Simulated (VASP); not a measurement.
# RbAuBr6 (P1) in VASP: a series of runs

Runs on RbAuBr6. Level: PBE. Tasks: single point.

Program: VASP 6.6.1. These are calculated values, not measurements. Logs are shortened: lines on timing, memory, paths and dates and some standing lists are left out, and cuts for length are marked.

## 1. The cell of the first run

The typed cell holds 8 atoms: a = 6.310 Å, b = 6.310 Å, c = 6.310 Å, α = 97.97°, β = 97.97°, γ = 97.97°.

## 2. Single point, PBE

INCAR reads:

```
PREC = Accurate
ENCUT = 400
EDIFF = 1E-6
ISMEAR = -1
SIGMA = 0.1
LREAL = False
LASPH = True
NELM = 120
ALGO = Normal
ISIF = 2
LWAVE = False
LCHARG = False
GGA = PE
NBANDS = 41
GGA_COMPAT = False
```

KPOINTS reads:

```
Automatic mesh
0
Gamma
  3 3 3
```

POSCAR reads:

```
RbAuBr6
1.0
    4.7610396000      2.7487881200      3.0973812200
   -4.7610386900      2.7487868000      3.0973810000
   -0.0000006900     -5.4975755500      3.0973807800
Rb Au Br
1 1 6
Direct
    0.4987348222      0.5033859310      0.4997106328
    0.0018110792      0.0006023097      0.0001000248
    0.2785270952      0.2787683450      0.9478568634
    0.9482372235      0.2796311611      0.2815009353
    0.2792926093      0.9471481484      0.2801988841
    0.0498182622      0.7183401453      0.7171080635
    0.7205784245      0.7190200716      0.0497461639
    0.7204354806      0.0520926985      0.7236523039
```

Potentials or basis: VASP PAW PBE potentials, release 64 (Rb_sv, Au, Br).

Run with:

```
> cat potpaw_PBE.64/Rb_sv/POTCAR potpaw_PBE.64/Au/POTCAR potpaw_PBE.64/Br/POTCAR > POTCAR
> mpirun -np 1 vasp_std > vasp.out
```

OUTCAR:

```text
PREC = Accurate
   ENCUT = 400
   EDIFF = 1E-6
   ISMEAR = -1
   LREAL = False
   LASPH = True
   NELM = 120
   ISIF = 2
   GGA = PE

 ion  position               nearest neighbor table
   1  0.499  0.503  0.500-   6 3.56   7 3.56   8 3.56   4 3.57   3 3.58   5 3.60   5 3.65   6 3.66
                             7 3.68   4 3.69   3 3.69   8 3.71   2 4.64   2 4.65
   2  0.002  0.001  0.000-   3 2.39   8 2.40   5 2.40   4 2.41   7 2.42   6 2.42   1 4.64   1 4.65

   3  0.279  0.279  0.948-   2 2.39   1 3.58   1 3.69
   4  0.948  0.280  0.282-   2 2.41   1 3.57   1 3.69
   5  0.279  0.947  0.280-   2 2.40   1 3.60   1 3.65
   6  0.050  0.718  0.717-   2 2.42   1 3.56   1 3.66
   7  0.721  0.719  0.050-   2 2.42   1 3.56   1 3.68
   8  0.720  0.052  0.724-   2 2.40   1 3.56   1 3.71

  LATTYP: Found a trigonal (rhomboedric) cell.
 ALAT       =     6.3100782355
 COS(alpha) =    -0.1385809614

  Lattice vectors:

 A1 = (   4.7610396000,   2.7487881200,   3.0973812200)
 A2 = (  -4.7610386900,   2.7487868000,   3.0973810000)
 A3 = (  -0.0000006900,  -5.4975755500,   3.0973807800)

Analysis of symmetry for initial positions (statically):
=====================================================================
 Subroutine PRICEL returns:
 Original cell was already a primitive cell.

 Routine SETGRP: Setting up the symmetry group for a
 trigonal (rhombohedral) supercell.

 Subroutine GETGRP returns: Found  1 space group operations
 (whereof  1 operations were pure point group operations)
 out of a pool of 12 trial point group operations.

The static configuration has the point symmetry C_1 .

Analysis of symmetry for dynamics (positions and initial velocities):
=====================================================================
 Subroutine PRICEL returns:
 Original cell was already a primitive cell.

 Routine SETGRP: Setting up the symmetry group for a
 trigonal (rhombohedral) supercell.

 Subroutine GETGRP returns: Found  1 space group operations
 (whereof  1 operations were pure point group operations)
 out of a pool of 12 trial point group operations.

The dynamic configuration has the point symmetry C_1 .

 Subroutine INISYM returns: Found  1 space group operations
 (whereof  1 operations are pure point group operations),
 and found     1 'primitive' translations

----------------------------------------------------------------------------------------

                                     Primitive cell

  volume of cell :     243.2141

  direct lattice vectors                    reciprocal lattice vectors
     4.761039600  2.748788120  3.097381220     0.105019079  0.060632772  0.107617803
    -4.761038690  2.748786800  3.097381000    -0.105019101  0.060632801  0.107617808
    -0.000000690 -5.497575550  3.097380780     0.000000014 -0.121265585  0.107617793

  length of vectors
     6.310079605  6.310078236  6.310079605     0.162132451  0.162132479  0.162132451

  position of ions in fractional coordinates (direct lattice)
     0.498734822  0.503385931  0.499710633
     0.001811079  0.000602310  0.000100025
     0.278527095  0.278768345  0.947856863
     0.948237224  0.279631161  0.281500935
     0.279292609  0.947148148  0.280198884
     0.049818262  0.718340145  0.717108063
     0.720578424  0.719020072  0.049746164
     0.720435481  0.052092698  0.723652304

  ion indices of the primitive-cell ions
   primitive index   ion index
                 1           1
                 2           2
                 3           3
                 4           4
                 5           5
                 6           6
                 7           7
                 8           8

----------------------------------------------------------------------------------------

 KPOINTS: Automatic mesh

Automatic generation of k-mesh.
 Grid dimensions read from file:
 generate k-points for:    3    3    3

 Generating k-lattice:

  Cartesian coordinates                     Fractional coordinates (reciprocal lattice)
     0.035006360  0.020210924  0.035872601     0.333333333  0.000000000  0.000000000
    -0.035006367  0.020210934  0.035872603    -0.000000000  0.333333333 -0.000000000
     0.000000005 -0.040421862  0.035872598     0.000000000 -0.000000000  0.333333333

  Length of vectors
     0.054044150  0.054044160  0.054044150

  Shift w.r.t. Gamma in fractional coordinates (k-lattice)
     0.000000000  0.000000000  0.000000000

 Subroutine IBZKPT returns following result:
 ===========================================

 Found     14 irreducible k-points:

 Following reciprocal coordinates:
            Coordinates               Weight
  0.000000  0.000000  0.000000      1.000000
  0.333333  0.000000  0.000000      2.000000
  0.000000  0.333333  0.000000      2.000000
  0.000000  0.000000  0.333333      2.000000
  0.333333  0.333333  0.000000      2.000000
 -0.333333  0.000000 -0.333333      2.000000
  0.000000  0.333333  0.333333      2.000000
 -0.333333  0.333333  0.000000      2.000000
  0.333333 -0.000000 -0.333333      2.000000
 -0.000000 -0.333333  0.333333      2.000000
  0.333333  0.333333  0.333333      2.000000
 -0.333333  0.333333  0.333333      2.000000
  0.333333 -0.333333  0.333333      2.000000
  0.333333  0.333333 -0.333333      2.000000
   k-points           NKPTS =     14   k-points in BZ     NKDIM =     14   number of bands    NBANDS=     41
   number of dos      NEDOS =    301   number of ions     NIONS =      8
   total plane-waves  NPLWV =  74088
   dimension x,y,z NGX =    42 NGY =   42 NGZ =   42
   dimension x,y,z NGXF=    84 NGYF=   84 NGZF=   84
   ions per type =               1   1   6
   NGX,Y,Z   is equivalent  to a cutoff of  11.07, 11.07, 11.07 a.u.
   NGXF,Y,Z  is equivalent  to a cutoff of  22.13, 22.13, 22.13 a.u.
 SYSTEM =  unknown system
   PREC   = accura    normal or accurate (medium, high low for compatibility)
   ISTART =      0    job   : 0-new  1-cont  2-samecut
   ICHARG =      2    charge: 1-file 2-atom 10-const
   ISPIN  =      1    spin polarized calculation?
   LNONCOLLINEAR =      F non collinear calculations
   LSORBIT =      F    spin-orbit coupling
   LASPH  =      T    aspherical Exc in radial PAW
   ENCUT  =  400.0 eV  29.40 Ry    5.42 a.u.  10.29 10.29 10.29*2*pi/ulx,y,z
   NELM   =    120;   NELMIN=  2; NELMDL= -5     # of ELM steps
   EDIFF  = 0.1E-05   stopping-criterion for ELM
   LREAL  =      F    real-space projection
[... 7 lines left out ...]
   TEBEG  =    0.0;   TEEND  =   0.0 temperature during run
   PSTRESS=    0.0 pullay stress
   NELECT =      62.0000    total number of electrons
   NUPDOWN=      -1.0000    fix difference up-down
   EMIN   =  10.00;   EMAX   =-10.00  energy-range for DOS
   EFERMI =   0.00;   METHOD = LEGACY
   ISMEAR =    -1;   SIGMA  =   0.10  broadening in eV -4-tet -1-fermi 0-gaus
   EFERMI_NEDOS =   21; number of points for ismear=-14 and -15
   IALGO  =     38    algorithm
   IMIX   =      4    mixing-type and parameters
     AMIX     =   0.40;   BMIX     =  1.00
     AMIX_MAG =   1.60;   BMIX_MAG =  1.00
  volume/ion in A,a.u.               =      30.40       205.16
  Fermi-wavevector in a.u.,A,eV,Ry     =   1.038028  1.961589 14.660310  1.077502
  Thomas-Fermi vector in A             =   2.172493
   LORBIT       =      0    0 simple, 1 ext, 2 COOP (PROOUT), +10 PAW based schemes
   GGA     = PE    functional components
   LHFCALC =     F    Hartree Fock is set to
   AEXX    =    0.0000 exact exchange contribution
   IVDW    =     0    specifies the selected vdW correction
   LEPSILON=     F    determine dielectric tensor
   LRPA    =     F    only Hartree local field effects (RPA)
 non-spin polarized calculation
  energy-cutoff  :      400.00
  volume of cell :      243.21
 maximum number of plane-waves:      4427
 NGX is ok and might be reduce to    42

 number of electron      61.9999986 magnetization

 Free energy of the ion-electron system (eV)
  ---------------------------------------------------
  ext. energy  EPLUGINS =         0.00000000
  ---------------------------------------------------
  free energy    TOTEN  =       -16.18012408 eV

  energy without entropy =      -16.09927996  energy(sigma->0) =      -16.13970202

 E-fermi :   1.0882     XC(G=0):  -8.4020

 val. band max:        0.8842911453   @ k =   0.3333   0.3333   0.3333
 cond. band min:       1.1444477887   @ k =   0.0000   0.0000   0.0000
 fundamental gap:      0.2601566433
 Fermi energy:         1.0882362144

 k-point     1 :       0.0000    0.0000    0.0000
  band No.  band energies     occupation
      1     -24.5491      2.00000
      2     -14.3472      2.00000
      3     -13.4315      2.00000
      4     -13.2525      2.00000
      5     -13.2304      2.00000
      6     -13.0402      2.00000
[... 33 lines left out ...]
     40       8.8232      0.00000
     41       8.8369      0.00000

 k-point     2 :       0.3333    0.0000    0.0000
  band No.  band energies     occupation
      1     -24.5489      2.00000
      2     -14.2671      2.00000
      3     -13.5409      2.00000
      4     -13.2297      2.00000
      5     -13.1934      2.00000
      6     -13.0737      2.00000
[... 33 lines left out ...]
     40       8.9166      0.00000
     41       8.9883      0.00000

 k-point     3 :       0.0000    0.3333    0.0000
  band No.  band energies     occupation
      1     -24.5489      2.00000
      2     -14.2685      2.00000
      3     -13.5364      2.00000
      4     -13.2211      2.00000
      5     -13.1941      2.00000
      6     -13.0947      2.00000
[... 435 lines left out ...]
      2     -14.1782      2.00000
      3     -13.5586      2.00000
      4     -13.3377      2.00000
      5     -13.3124      2.00000
      6     -13.0235      2.00000
[... 33 lines left out ...]
     40       8.5730      0.00000
     41       8.6736      0.00000

 k-point    14 :       0.3333    0.3333   -0.3333
  band No.  band energies     occupation
      1     -24.5487      2.00000
      2     -14.1778      2.00000
      3     -13.5596      2.00000
      4     -13.3367      2.00000
      5     -13.3128      2.00000
      6     -13.0206      2.00000
[... 33 lines left out ...]
     40       8.5701      0.00000
     41       8.6699      0.00000

------------------------ aborting loop because EDIFF is reached ----------------------------------------

  FORCE on cell =-STRESS in cart. coord.  units (eV):
  Direction    XX          YY          ZZ          XY          YZ          ZX
  --------------------------------------------------------------------------------------
  -------------------------------------------------------------------------------------
  Total       12.2878166     12.5348559      7.7049512     -0.2185817      0.1627466      0.3082851
  in kB       80.9462019     82.5735774     50.7564977     -1.4399105      1.0720959      2.0308336
  external PRESSURE =      71.4254257 kB  Pullay stress =       0.0000000 kB

 VOLUME and BASIS-vectors are now :
 -----------------------------------------------------------------------------
  energy-cutoff  :      400.00
  volume of cell :      243.21
      direct lattice vectors                 reciprocal lattice vectors
     4.761039600  2.748788120  3.097381220     0.105019079  0.060632772  0.107617803
    -4.761038690  2.748786800  3.097381000    -0.105019101  0.060632801  0.107617808
    -0.000000690 -5.497575550  3.097380780     0.000000014 -0.121265585  0.107617793

 POSITION                                       TOTAL-FORCE (eV/Angst)
 -----------------------------------------------------------------------------------
     -0.02214      0.00742      4.65174         0.017940     -0.001797     -0.017847
      0.00575      0.00608      0.00779         0.061550     -0.262483     -0.274262
     -0.00115     -3.67903      4.66203         0.003731      1.931615      0.915008
      3.18326      1.82758      4.67509        -1.493119     -0.872229      0.760011
     -3.17969      1.83081      4.66664         1.554658     -0.870023      0.798815
     -3.18286     -1.83085      4.60044         1.471768      0.864839     -0.684203
      0.00742      3.68367      4.61307         0.016399     -1.747416     -0.690090
      3.18201     -1.85482      4.63424        -1.632928      0.957494     -0.807432
 -----------------------------------------------------------------------------------
    total drift:                               -0.000011     -0.000545     -0.000428

  FREE ENERGIE OF THE ION-ELECTRON SYSTEM (eV)
  ---------------------------------------------------
  free  energy   TOTEN  =       -16.1801240801 eV

  energy  without entropy=      -16.0992799573  energy(sigma->0) =      -16.13970202
```

It took 1.7 min on 1 thread of Intel Xeon (Emerald Rapids), shared host; peak memory 0.31 GiB.

Results:

- Free energy: -16.1801 eV
- Pressure: 7.1 GPa
- Largest force: 2.137 eV/Å
- Band gap on the k mesh: 0.02 eV

Forces in eV/Å, atoms in the order of the input:
```
Rb   0.018 -0.002 -0.018
Au   0.062 -0.262 -0.274
Br   0.004  1.932  0.915
Br  -1.493 -0.872  0.760
Br   1.555 -0.870  0.799
Br   1.472  0.865 -0.684
Br   0.016 -1.747 -0.690
Br  -1.633  0.957 -0.807
```

Levels at points of the mesh, in eV from the valence-band top:
```csv
k point,band 27,band 28,band 29,band 30,band 31,band 32,band 33,band 34,band 35,band 36
"(0.00, 0.00, 0.00)",-1.19,-1.17,-0.66,-0.65,0.00,0.02,0.07,3.83,5.48,7.41
```

Caveat: the cell stands under pressure; the smearing spreads over this small gap; spin-orbit coupling is left out, which moves the levels of the heavy elements; forces of over 1 eV/Å act on the atoms, so gaps and moduli don't describe the material at rest. A k mesh can miss the band edges.

## 3. Single point, PBE

INCAR reads:

```
SYSTEM = RbAuBr6
PREC = Accurate ; ENCUT = 400
EDIFF = 1E-6 ; ISMEAR = -1
SIGMA = 0.1 ; LREAL = .False.
LASPH = .True. ; NELM = 120
ALGO = Normal ; ISIF = 2
LWAVE = .False. ; LCHARG = .False.
GGA = PE ; NBANDS = 41
GGA_COMPAT = .False.
```

KPOINTS reads:

```
Automatic mesh
0
Gamma
  3 3 3
  0 0 0
```

POSCAR reads:

```
RbAuBr6
1.0
    4.7610396000      2.7487881200      3.0973812200
   -4.7610386900      2.7487868000      3.0973810000
   -0.0000006900     -5.4975755500      3.0973807800
Rb Au Br
1 1 6
Direct
    0.4974685181      0.5066228457      0.4994004573
    0.0034187959      0.0009365651      0.0002117230
    0.2811818753      0.2816537479      0.9446283103
    0.9454892290      0.2830070391      0.2867699697
    0.2824654180      0.9432848874      0.2842108523
    0.0506938729      0.7130622679      0.7105630163
    0.7175057589      0.7143452338      0.0506055902
    0.7169441659      0.0553610426      0.7233412752
```

Potentials or basis: VASP PAW PBE potentials, release 64 (Rb_sv, Au, Br).

Run with:

```
> cat potpaw_PBE.64/Rb_sv/POTCAR potpaw_PBE.64/Au/POTCAR potpaw_PBE.64/Br/POTCAR > POTCAR
> mpirun -np 1 vasp_std > vasp.out
```

Wall time 1.8 min (1 thread of Intel Xeon (Emerald Rapids), shared host); peak memory 0.31 GiB.

Results (log left out):

```yaml
Free_energy: -16.5436 eV
Pressure: 5.5 GPa
Largest_force: 1.640 eV/Å
Band_gap_on_the_k_mesh: 0.11 eV
```

Forces in eV/Å, atoms in the order of the input:
```
Rb   0.042 -0.005 -0.034
Au   0.073 -0.395 -0.415
Br   0.009  1.471  0.724
Br  -1.032 -0.612  0.529
Br   1.094 -0.578  0.550
Br   1.008  0.603 -0.409
Br   0.026 -1.218 -0.388
Br  -1.218  0.734 -0.557
```

Stress tensor (GPa, compression positive):
```
 6.45 -0.21  0.27
-0.21  6.69  0.15
 0.27  0.15  3.37
```

Levels at points of the mesh, in eV from the valence-band top:
```tsv
k point	band 28	band 29	band 30	band 31	band 32	band 33	band 34	band 35
(0.00, 0.00, 0.00)	-1.09	-0.52	-0.50	0.00	0.11	0.16	3.85	5.62
```

Caveat: the cell stands under pressure; spin-orbit coupling is left out, which moves the levels of the heavy elements; forces of over 1 eV/Å act on the atoms, so gaps and moduli don't describe the material at rest. A k mesh can miss the band edges.

## 4. Single point, PBE

INCAR reads:

```
SYSTEM = RbAuBr6
PREC     = Accurate       ! precision mode
ENCUT    = 400            ! plane-wave cutoff, eV
EDIFF    = 1E-6           ! SCF threshold, eV
ISMEAR   = -1             ! smearing method
SIGMA    = 0.1            ! smearing width, eV
LREAL    = .False.        ! projectors in reciprocal space
LASPH    = .True.         ! aspherical terms in the spheres
NELM     = 120            ! most SCF steps
ALGO     = Normal         ! electronic algorithm
ISIF     = 2              ! what is computed and relaxed
LWAVE    = .False.        ! write WAVECAR
LCHARG   = .False.        ! write CHGCAR
GGA      = PE             ! functional
NBANDS   = 41             ! bands
GGA_COMPAT= .False.
```

KPOINTS reads:

```
regular mesh
0
Gamma
  3 3 3
  0 0 0
```

POSCAR reads:

```
RbAuBr6
1.0
    4.7610396000      2.7487881200      3.0973812200
   -4.7610386900      2.7487868000      3.0973810000
   -0.0000006900     -5.4975755500      3.0973807800
Rb Au Br
1 1 6
Direct
    0.4963879260      0.5093170600      0.4991056913
    0.0045423561      0.0009057555      0.0003206328
    0.2852549272      0.2859061739      0.9407795172
    0.9421739759      0.2872899164      0.2927052748
    0.2866868685      0.9389924395      0.2890516859
    0.0525048963      0.7073022557      0.7036767215
    0.7136389141      0.7090494982      0.0524816926
    0.7124069689      0.0593681990      0.7214715466
```

Run with:

```
> cat potpaw_PBE.64/Rb_sv/POTCAR potpaw_PBE.64/Au/POTCAR potpaw_PBE.64/Br/POTCAR > POTCAR
> mpirun -np 1 vasp_std > vasp.out
```

It took 92 s on 1 thread of Intel Xeon (Emerald Rapids), shared host; peak memory 0.31 GiB.

The run converged. Its results:

```yaml
Free_energy: -16.8436 eV
Pressure: 3.8 GPa
Largest_force: 1.021 eV/Å
Band_gap_on_the_k_mesh: 0.10 eV (least direct gap 0.13 eV)
```

Forces on the atoms (eV/Å):
```
Rb   0.072 -0.010 -0.046
Au   0.043 -0.380 -0.414
Br   0.013  0.911  0.461
Br  -0.604 -0.365  0.336
Br   0.609 -0.282  0.295
Br   0.584  0.355 -0.207
Br   0.027 -0.703 -0.135
Br  -0.743  0.475 -0.290
```

Stress tensor (GPa, compression positive):
```
 4.81 -0.18  0.21
-0.18  5.01  0.12
 0.21  0.12  1.64
```

Levels at points of the mesh, in eV from the valence-band top:
```csv
k point,band 27,band 28,band 29,band 30,band 31,band 32,band 33,band 34,band 35,band 36
"(0.00, 0.00, 0.00)",-1.08,-1.05,-0.41,-0.39,-0.03,0.10,0.26,3.79,5.73,7.56
```

Caveat: the cell stands under pressure; spin-orbit coupling is left out, which moves the levels of the heavy elements; forces of over 1 eV/Å act on the atoms, so gaps and moduli don't describe the material at rest. A k mesh can miss the band edges.

## 5. Overview

```tsv
cell	gap on the mesh (eV)	pressure (GPa)	largest force (eV/Å)
as given, atomic positions A	0.02	7.1	2.14
as given, atomic positions B	0.11	5.5	1.64
as given, atomic positions C	0.10	3.8	1.02
```

Alike in all rows: task single point; level PBE; potentials or basis VASP PAW PBE potentials, release 64 (Rb_sv, Au, Br); no spin polarisation; k mesh 3 × 3 × 3; cutoff (eV) 400; smearing fermi-dirac 0.1 eV.

Caveats: the cell stands under pressure; spin-orbit coupling is left out, which moves the levels of the heavy elements; forces of over 1 eV/Å act on the atoms, so gaps and moduli don't describe the material at rest; the smearing spreads over this small gap (at least some runs).

Total energies depend on the potentials used, so only differences within one code and one set of settings carry meaning.

The gap in the log of VASP goes by the Fermi energy; the results here count the filled bands.